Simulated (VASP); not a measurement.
# As in VASP: a series of runs, part 2 of 2

VASP 6.6.1. Earlier steps stand in the parts before.

## 4. Single point, r2SCAN (strain -3.0%)

The input, POSCAR:

```
As
1.0
    3.4676543230      0.0000000000      0.0000000000
   -1.7338271615      3.0030767353      0.0000000000
    0.0000000000      0.0000000000     26.4156438000
As
2
Direct
    0.3333333333      0.6666666667      0.3200926995
    0.6666666667      0.3333333333      0.3729747131
```

The input, INCAR.step1:

```
SYSTEM = As
  ALGO = Normal
  DIPOL = 0.5 0.5 0.347
  EDIFF = 1E-5
  ENCUT = 440
  GGA = PE
  GGA_COMPAT = .FALSE.
  IDIPOL = 3
  ISMEAR = 0
  LASPH = .TRUE.
  LCHARG = .FALSE.
  LDIPOL = .TRUE.
  LREAL = .FALSE.
  LWAVE = .TRUE.
  NBANDS = 12
  NELM = 120
  NELMDL = -8
  PREC = Accurate
  SIGMA = 0.01
```

The input, INCAR.step2:

```
SYSTEM = As
  ALGO = Normal
  DIPOL = 0.5 0.5 0.347
  EDIFF = 1E-6
  ENCUT = 440
  GGA_COMPAT = .FALSE.
  IDIPOL = 3
  ISIF = 2
  ISMEAR = 0
  ISTART = 1
  LASPH = .TRUE.
  LCHARG = .TRUE.
  LDIPOL = .TRUE.
  LELF = .TRUE.
  LMIXTAU = .TRUE.
  LREAL = .FALSE.
  LVACPOTAV = .TRUE.
  LVHAR = .TRUE.
  LWAVE = .FALSE.
  METAGGA = R2SCAN
  NBANDS = 12
  NELM = 120
  PREC = Accurate
  SIGMA = 0.01
```

The input, KPOINTS:

```
k-points
0
G
  12 12 1
  0 0 0
```

Potentials or basis: VASP PAW PBE potentials, release 64 (As).

The run is started by

```console
> cat potpaw_PBE.64/As/POTCAR > POTCAR
> cp INCAR.step1 INCAR
> mpirun -np 1 vasp_std > vasp.out
> cp INCAR.step2 INCAR
> mpirun -np 1 vasp_std > vasp.out
```

OUTCAR:

```text
SYSTEM = As
   EDIFF = 1E-6
   ENCUT = 440
   ISIF = 2
   ISMEAR = 0
   ISTART = 1
   LASPH = .TRUE.
   LREAL = .FALSE.
   METAGGA = R2SCAN
   NELM = 120
   PREC = Accurate

 ion  position               nearest neighbor table
   1  0.333  0.667  0.320-   2 2.44   2 2.44   2 2.44
   2  0.667  0.333  0.373-   1 2.44   1 2.44   1 2.44

  LATTYP: Found a hexagonal cell.
 ALAT       =     3.4676543230
 C/A-ratio  =     7.6177269530

  Lattice vectors:

 A1 = (   3.4676543230,   0.0000000000,   0.0000000000)
 A2 = (  -1.7338271615,   3.0030767353,   0.0000000000)
 A3 = (   0.0000000000,   0.0000000000,  26.4156438000)

Analysis of symmetry for initial positions (statically):
=====================================================================
 Subroutine PRICEL returns:
 Original cell was already a primitive cell.

 Routine SETGRP: Setting up the symmetry group for a
 hexagonal supercell.

 Subroutine GETGRP returns: Found 12 space group operations
 (whereof  6 operations were pure point group operations)
 out of a pool of 24 trial point group operations.

The static configuration has the point symmetry C_3v.
 The point group associated with its full space group is D_3d.

Analysis of symmetry for dynamics (positions and initial velocities):
=====================================================================
 Subroutine PRICEL returns:
 Original cell was already a primitive cell.

 Routine SETGRP: Setting up the symmetry group for a
 hexagonal supercell.

 Subroutine GETGRP returns: Found 12 space group operations
 (whereof  6 operations were pure point group operations)
 out of a pool of 24 trial point group operations.

The dynamic configuration has the point symmetry C_3v.
 The point group associated with its full space group is D_3d.

 Subroutine INISYM returns: Found 12 space group operations
 (whereof  6 operations are pure point group operations),
 and found     1 'primitive' translations

----------------------------------------------------------------------------------------

                                     Primitive cell

  volume of cell :     275.0828

  direct lattice vectors                    reciprocal lattice vectors
     3.467654323  0.000000000  0.000000000     0.288379379  0.166495912  0.000000000
    -1.733827162  3.003076735  0.000000000     0.000000000  0.332991824  0.000000000
     0.000000000  0.000000000 26.415643800     0.000000000  0.000000000  0.037856355

  length of vectors
     3.467654323  3.467654323 26.415643800     0.332991824  0.332991824  0.037856355

  position of ions in fractional coordinates (direct lattice)
     0.333333333  0.666666667  0.320092700
     0.666666667  0.333333333  0.372974713

  ion indices of the primitive-cell ions
   primitive index   ion index
                 1           1
                 2           2

----------------------------------------------------------------------------------------

 KPOINTS: k-points

Automatic generation of k-mesh.
 Grid dimensions read from file:
 generate k-points for:   12   12    1

 Generating k-lattice:

  Cartesian coordinates                     Fractional coordinates (reciprocal lattice)
[... 37 lines left out ...]
   number of dos      NEDOS =    301   number of ions     NIONS =      2
   total plane-waves  NPLWV = 110592
   dimension x,y,z NGX =    24 NGY =   24 NGZ =  192
   dimension x,y,z NGXF=    48 NGYF=   48 NGZF=  384
   ions per type =               2
   NGX,Y,Z   is equivalent  to a cutoff of  11.51, 11.51, 12.08 a.u.
   NGXF,Y,Z  is equivalent  to a cutoff of  23.01, 23.01, 24.17 a.u.
 SYSTEM =  As
   PREC   = accura    normal or accurate (medium, high low for compatibility)
   ISTART =      1    job   : 0-new  1-cont  2-samecut
   ICHARG =      0    charge: 1-file 2-atom 10-const
   ISPIN  =      1    spin polarized calculation?
   LNONCOLLINEAR =      F non collinear calculations
   LSORBIT =      F    spin-orbit coupling
   LASPH  =      T    aspherical Exc in radial PAW
   ENCUT  =  440.0 eV  32.34 Ry    5.69 a.u.   5.93  5.93 45.18*2*pi/ulx,y,z
   NELM   =    120;   NELMIN=  2; NELMDL=  0     # of ELM steps
   EDIFF  = 0.1E-05   stopping-criterion for ELM
   LREAL  =      F    real-space projection
   EDIFFG = 0.1E-04   stopping-criterion for IOM
   NSW    =      0    number of steps for IOM
   IBRION =     -1    ionic relax: 0-MD 1-quasi-New 2-CG
   NFREE  =      0    steps in history (QN), initial steepest desc. (CG)
   ISIF   =      2    stress and relaxation
   ISYM   =      2    0-nonsym 1-usesym 2-fastsym
   POTIM  = 0.5000    time-step for ionic-motion
   TEBEG  =    0.0;   TEEND  =   0.0 temperature during run
   PSTRESS=    0.0 pullay stress
   NELECT =      10.0000    total number of electrons
   NUPDOWN=      -1.0000    fix difference up-down
   EMIN   =  10.00;   EMAX   =-10.00  energy-range for DOS
   EFERMI =   0.00;   METHOD = LEGACY
   ISMEAR =     0;   SIGMA  =   0.01  broadening in eV -4-tet -1-fermi 0-gaus
   EFERMI_NEDOS =   21; number of points for ismear=-14 and -15
   IALGO  =     38    algorithm
   IMIX   =      4    mixing-type and parameters
     AMIX     =   0.40;   BMIX     =  1.00
     AMIX_MAG =   1.60;   BMIX_MAG =  1.00
  volume/ion in A,a.u.               =     137.54       928.18
  Fermi-wavevector in a.u.,A,eV,Ry     =   0.542318  1.024832  4.001587  0.294108
  Thomas-Fermi vector in A             =   1.570293
   LORBIT       =      0    0 simple, 1 ext, 2 COOP (PROOUT), +10 PAW based schemes
   METAGGA = R2SCAN    functional components
   LHFCALC =     F    Hartree Fock is set to
   AEXX    =    0.0000 exact exchange contribution
   IVDW    =     0    specifies the selected vdW correction
   LEPSILON=     F    determine dielectric tensor
   LRPA    =     F    only Hartree local field effects (RPA)
 non-spin polarized calculation
 Gauss-broadening in eV      SIGMA  =   0.01
  energy-cutoff  :      440.00
  volume of cell :      275.08
 maximum number of plane-waves:      5803
 NGX is ok and might be reduce to    24

 number of electron      10.0000000 magnetization

 dipolmoment           0.000000      0.000000      0.000000 electrons x Angstroem

 Free energy of the ion-electron system (eV)
  ---------------------------------------------------
  ext. energy  EPLUGINS =         0.00000000
  ---------------------------------------------------
  free energy    TOTEN  =       -29.33435010 eV

  energy without entropy =      -29.33435010  energy(sigma->0) =      -29.33435010

 E-fermi :  -3.6729     XC(G=0):  -1.9855

 val. band max:       -3.7802866823   @ k =   0.0000   0.0000   0.0000
 cond. band min:      -2.1227882459   @ k =   0.3333   0.0000   0.0000
 fundamental gap:      1.6574984364
 Fermi energy:        -3.6729119560

 k-point     1 :       0.0000    0.0000    0.0000
  band No.  band energies     occupation
      1     -18.7493      2.00000
      2     -11.6435      2.00000
      3      -4.9073      2.00000
      4      -3.7803      2.00000
      5      -3.7803      2.00000
      6      -0.9099      0.00000
      7       0.0558      0.00000
      8       0.0558      0.00000
      9       1.3554      0.00000
     10       1.5059      0.00000
     11       1.8756      0.00000
     12       2.1033      0.00000
[... 256 lines left out ...]
 k-point    19 :       0.3333    0.3333    0.0000
  band No.  band energies     occupation
      1     -14.5244      2.00000
      2     -14.5244      2.00000
      3      -8.9809      2.00000
      4      -6.2630      2.00000
      5      -6.2630      2.00000
      6      -1.9918      0.00000
      7       1.0820      0.00000
      8       1.0820      0.00000
      9       4.8367      0.00000
     10       6.1623      0.00000
     11       6.1626      0.00000
     12       6.8509      0.00000

------------------------ aborting loop because EDIFF is reached ----------------------------------------

  FORCE on cell =-STRESS in cart. coord.  units (eV):
  Direction    XX          YY          ZZ          XY          YZ          ZX
  --------------------------------------------------------------------------------------
  -------------------------------------------------------------------------------------
  Total        1.6212572      1.6212572      0.0887852      0.0000000     -0.0000000      0.0000000
  in kB        9.4427624      9.4427624      0.5171158      0.0000000     -0.0000000      0.0000000
  external PRESSURE =       6.4675469 kB  Pullay stress =       0.0000000 kB

 VOLUME and BASIS-vectors are now :
 -----------------------------------------------------------------------------
  energy-cutoff  :      440.00
  volume of cell :      275.08
      direct lattice vectors                 reciprocal lattice vectors
     3.467654323  0.000000000  0.000000000     0.288379379  0.166495912  0.000000000
    -1.733827162  3.003076735  0.000000000     0.000000000  0.332991824  0.000000000
     0.000000000  0.000000000 26.415643800     0.000000000  0.000000000  0.037856355

 POSITION                                       TOTAL-FORCE (eV/Angst)
 -----------------------------------------------------------------------------------
     -0.00000      2.00205      8.45545        -0.000000      0.000000     -0.071011
      1.73383      1.00103      9.85237         0.000000     -0.000000      0.071011
 -----------------------------------------------------------------------------------
    total drift:                               -0.000001      0.000000      0.000000

  FREE ENERGIE OF THE ION-ELECTRON SYSTEM (eV)
  ---------------------------------------------------
  free  energy   TOTEN  =       -29.3343500987 eV

  energy  without entropy=      -29.3343500987  energy(sigma->0) =      -29.33435010

 vacuum level on the upper side and lower side of the slab         1.526         1.526
```

It used 220 s of CPU time on 1 thread of Intel(R) Xeon(R) Processor (Emerald Rapids), on a shared host.

What came out:

| Property | Result |
| --- | --- |
| Free energy | -29.3344 eV |
| Largest force | 0.071 eV/Å |
| Band gap on the k mesh | 1.66 eV (least direct gap 2.72 eV) |

Forces in eV/Å, atoms in the order of the input:
```
As   0.000  0.000 -0.071
As   0.000  0.000  0.071
```

Caveat: the cell differs from its parent crystal (strain -3.0%); the PAW data sets were made with another functional, which shifts forces and pressure a little.

## 5. Single point, PBE (strain -2.0%)

The input, INCAR:

```
PREC = Accurate
ENCUT = 400
EDIFF = 1E-6
ISMEAR = -1
SIGMA = 0.02
LREAL = F
LASPH = T
NELM = 120
ALGO = Normal
ISIF = 2
LWAVE = F
LCHARG = T
LDIPOL = T
IDIPOL = 3
DIPOL = 0.5 0.5 0.347
GGA = PE
LELF = T
LVHAR = T
LVACPOTAV = T
NBANDS = 12
GGA_COMPAT = F
NELMDL = -8
```

The input, KPOINTS:

```
Automatic mesh
0
Gamma
  12 12 1
```

The input, POSCAR:

```
As
1.0
    3.5034033367      0.0000000000      0.0000000000
   -1.7517016683      3.0340362893      0.0000000000
    0.0000000000      0.0000000000     26.4156438000
As
2
Direct
    0.3333333333      0.6666666667      0.3202760018
    0.6666666667      0.3333333333      0.3727914108
```

Potentials or basis: VASP PAW PBE potentials, release 64 (As).

The run is started by

```console
> cat potpaw_PBE.64/As/POTCAR > POTCAR
> mpirun -np 1 vasp_std > vasp.out
```

OUTCAR:

```text
PREC = Accurate
   ENCUT = 400
   EDIFF = 1E-6
   ISMEAR = -1
   LREAL = F
   LASPH = T
   NELM = 120
   ISIF = 2
   GGA = PE
   NELMDL = -8

 ion  position               nearest neighbor table
   1  0.333  0.667  0.320-   2 2.45   2 2.45   2 2.45
   2  0.667  0.333  0.373-   1 2.45   1 2.45   1 2.45

  LATTYP: Found a hexagonal cell.
 ALAT       =     3.5034033367
 C/A-ratio  =     7.5399950452

  Lattice vectors:

 A1 = (   3.5034033367,   0.0000000000,   0.0000000000)
 A2 = (  -1.7517016683,   3.0340362893,   0.0000000000)
 A3 = (   0.0000000000,   0.0000000000,  26.4156438000)

Analysis of symmetry for initial positions (statically):
=====================================================================
 Subroutine PRICEL returns:
 Original cell was already a primitive cell.

 Routine SETGRP: Setting up the symmetry group for a
 hexagonal supercell.

 Subroutine GETGRP returns: Found 12 space group operations
 (whereof  6 operations were pure point group operations)
 out of a pool of 24 trial point group operations.

[... 174 lines left out ...]
      4      -3.6884      2.00000
      5      -3.6884      2.00000
      6      -1.4278      0.00000
      7      -0.0808      0.00000
      8      -0.0808      0.00000
      9       0.9566      0.00000
     10       1.2397      0.00000
     11       1.6672      0.00000
     12       1.9598      0.00000
[... 256 lines left out ...]
 k-point    19 :       0.3333    0.3333    0.0000
  band No.  band energies     occupation
      1     -13.9294      2.00000
      2     -13.9294      2.00000
      3      -8.5566      2.00000
      4      -5.9362      2.00000
      5      -5.9362      2.00000
      6      -1.9644      0.00000
      7       0.8967      0.00000
      8       0.8967      0.00000
      9       4.3263      0.00000
     10       5.4581      0.00000
     11       5.4581      0.00000
     12       6.1860      0.00000

------------------------ aborting loop because EDIFF is reached ----------------------------------------

  FORCE on cell =-STRESS in cart. coord.  units (eV):
  Direction    XX          YY          ZZ          XY          YZ          ZX
  --------------------------------------------------------------------------------------
  -------------------------------------------------------------------------------------
  Total        1.6347764      1.6347764      0.7566066      0.0000000      0.0000000      0.0000000
  in kB        9.3281782      9.3281782      4.3172640      0.0000000      0.0000000      0.0000000
  external PRESSURE =       7.6578735 kB  Pullay stress =       0.0000000 kB

 VOLUME and BASIS-vectors are now :
 -----------------------------------------------------------------------------
  energy-cutoff  :      400.00
  volume of cell :      280.78
      direct lattice vectors                 reciprocal lattice vectors
     3.503403337  0.000000000  0.000000000     0.285436732  0.164796974  0.000000000
    -1.751701668  3.034036289  0.000000000     0.000000000  0.329593948  0.000000000
     0.000000000  0.000000000 26.415643800     0.000000000  0.000000000  0.037856355

 POSITION                                       TOTAL-FORCE (eV/Angst)
 -----------------------------------------------------------------------------------
     -0.00000      2.02269      8.46030         0.000000      0.000000     -0.550646
      1.75170      1.01135      9.84753        -0.000000     -0.000000      0.550646
 -----------------------------------------------------------------------------------
    total drift:                               -0.000000      0.000000      0.000020

  FREE ENERGIE OF THE ION-ELECTRON SYSTEM (eV)
  ---------------------------------------------------
  free  energy   TOTEN  =        -9.2838809315 eV

  energy  without entropy=       -9.2838809315  energy(sigma->0) =       -9.28388093

 vacuum level on the upper side and lower side of the slab         1.504         1.504
```

OSZICAR:

```text
N       E                     dE             d eps       ncg     rms          rms(c)
DAV:   1     0.575776585838E+02    0.57578E+02   -0.24891E+03   456   0.434E+02
DAV:   2    -0.323560078613E+01   -0.60813E+02   -0.53696E+02   692   0.903E+01
DAV:   3    -0.925911805008E+01   -0.60235E+01   -0.60058E+01   632   0.357E+01
[... 14 lines left out ...]
DAV:  18    -0.928385697655E+01   -0.10559E-04   -0.21303E-07   660   0.138E-03    0.546E-04
DAV:  19    -0.928387381539E+01   -0.16839E-04   -0.73707E-07   600   0.220E-03    0.392E-04
DAV:  20    -0.928387903737E+01   -0.52220E-05   -0.15713E-07   592   0.112E-03    0.149E-04
DAV:  21    -0.928388027248E+01   -0.12351E-05   -0.25237E-08   528   0.368E-04    0.713E-05
DAV:  22    -0.928388093152E+01   -0.65904E-06   -0.11273E-08   488   0.230E-04
   1 F= -.92838809E+01 E0= -.92838809E+01  d E =-.809513E-11
```

stdout:

```text
POSCAR found type information on POSCAR As
 POSCAR found :  1 types and       2 ions
 scaLAPACK will be used
 LDA part: xc-table for (Slater+PW92), standard interpolation
 POSCAR, INCAR and KPOINTS ok, starting setup
 FFT: planning ... GRIDC
 FFT: planning ... GRID_SOFT
 FFT: planning ... GRID
 WAVECAR not read
 entering main loop
 -----------------------------------------------------------------------------
|                                                                             |
|           W    W    AA    RRRRR   N    N  II  N    N   GGGG   !!!           |
|           W    W   A  A   R    R  NN   N  II  NN   N  G    G  !!!           |
|           W    W  A    A  R    R  N N  N  II  N N  N  G       !!!           |
|           W WW W  AAAAAA  RRRRR   N  N N  II  N  N N  G  GGG   !            |
|           WW  WW  A    A  R   R   N   NN  II  N   NN  G    G                |
|           W    W  A    A  R    R  N    N  II  N    N   GGGG   !!!           |
|                                                                             |
|     Did not find any points to average over, which means that no vacuum     |
|     field-free region was found. Please increase the size of  your cell     |
|     in the dimension of the dipole correction to obtain accurate            |
|     workfunction values.                                                    |
|                                                                             |
 -----------------------------------------------------------------------------
```

Run time: 89 s. Hardware: 1 thread of Intel Xeon 8481C, shared host; peak memory 0.3 GiB.

Results:

```
Free energy            : -9.2839 eV
Largest force          : 0.551 eV/Å
Band gap on the k mesh : 1.47 eV (least direct gap 2.26 eV)
```

Forces on the atoms (eV/Å):
```
As   0.000  0.000 -0.551
As   0.000  0.000  0.551
```

Caveat: the cell differs from its parent crystal (strain -2.0%).

## 6. Single point, PBE (strain -3.0%)

The input, INCAR:

```
  ALGO = Normal
  DIPOL = 0.5 0.5 0.347
  EDIFF = 1E-6
  ENCUT = 400
  GGA = PE
  GGA_COMPAT = False
  IDIPOL = 3
  ISIF = 2
  ISMEAR = -1
  LASPH = True
  LCHARG = True
  LDIPOL = True
  LELF = True
  LREAL = False
  LVACPOTAV = True
  LVHAR = True
  LWAVE = False
  NBANDS = 12
  NELM = 120
  NELMDL = -8
  PREC = Accurate
  SIGMA = 0.02
```

The input, KPOINTS:

```
k-points
0
Gamma
  12 12 1
```

The input, POSCAR:

```
As
1.0
    3.4676543230      0.0000000000      0.0000000000
   -1.7338271615      3.0030767353      0.0000000000
    0.0000000000      0.0000000000     26.4156438000
As
2
Direct
    0.3333333333      0.6666666667      0.3200926995
    0.6666666667      0.3333333333      0.3729747131
```

Potentials or basis: VASP PAW PBE potentials, release 64 (As).

The run is started by

```console
> cat potpaw_PBE.64/As/POTCAR > POTCAR
> mpirun -np 1 vasp_std > vasp.out
```

Wall time 62 s (1 thread of Intel Xeon 8481C, shared host); peak memory 0.3 GiB.

It converged, with:

```yaml
Free_energy: -9.2503 eV
Largest_force: 0.576 eV/Å
Band_gap_on_the_k_mesh: 1.35 eV (least direct gap 2.36 eV)
```

Forces in eV/Å, atoms in the order of the input:
```
As   0.000  0.000 -0.576
As   0.000  0.000  0.576
```

Levels at points of the mesh, in eV from the valence-band top:
```
           k point  band 3  band 4  band 5  band 6  band 7  band 8
(0.00, 0.00, 0.00)   -1.14    0.00    0.00    2.36    3.60    3.60
(0.50, 0.00, 0.00)   -3.94   -2.15   -2.06    1.82    2.77    4.56
```

Caveat: the cell differs from its parent crystal (strain -3.0%).

## 7. Summary

```tsv
level	cell	k mesh	cutoff (eV)	smearing	grid for exact exchange (PRECFOCK)	share of exact exchange	screening parameter	gap on the mesh (eV)	largest force (eV/Å)
HSE06	a = 3.718, b = 3.718, c = 26.416 Å, angles 90.0, 90.0, 120.0°, 2 atoms, strain +4.0%	6 × 6 × 1	520	gaussian 0.01 eV	Normal	0.25	0.2079 1/Å	2.13	0.10
r2SCAN	a = 3.646, b = 3.646, c = 26.416 Å, angles 90.0, 90.0, 120.0°, 2 atoms, strain +2.0%	12 × 12 × 1	440	gaussian 0.01 eV	-	-	-	2.10	0.06
r2SCAN	a = 3.468, b = 3.468, c = 26.416 Å, angles 90.0, 90.0, 120.0°, 2 atoms, strain -3.0%	12 × 12 × 1	440	gaussian 0.01 eV	-	-	-	1.66	0.07
PBE	a = 3.503, b = 3.503, c = 26.416 Å, angles 90.0, 90.0, 120.0°, 2 atoms, strain -2.0%	12 × 12 × 1	400	fermi-dirac 0.02 eV	-	-	-	1.47	0.55
PBE	a = 3.468, b = 3.468, c = 26.416 Å, angles 90.0, 90.0, 120.0°, 2 atoms, strain -3.0%	12 × 12 × 1	400	fermi-dirac 0.02 eV	-	-	-	1.35	0.58
```

Alike in all rows: task single point; potentials or basis VASP PAW PBE potentials, release 64 (As); no spin polarisation.

Caveats: the PAW data sets were made with another functional, which shifts forces and pressure a little (at least some runs).

Absolute energies hang on the potentials; compare differences alone.
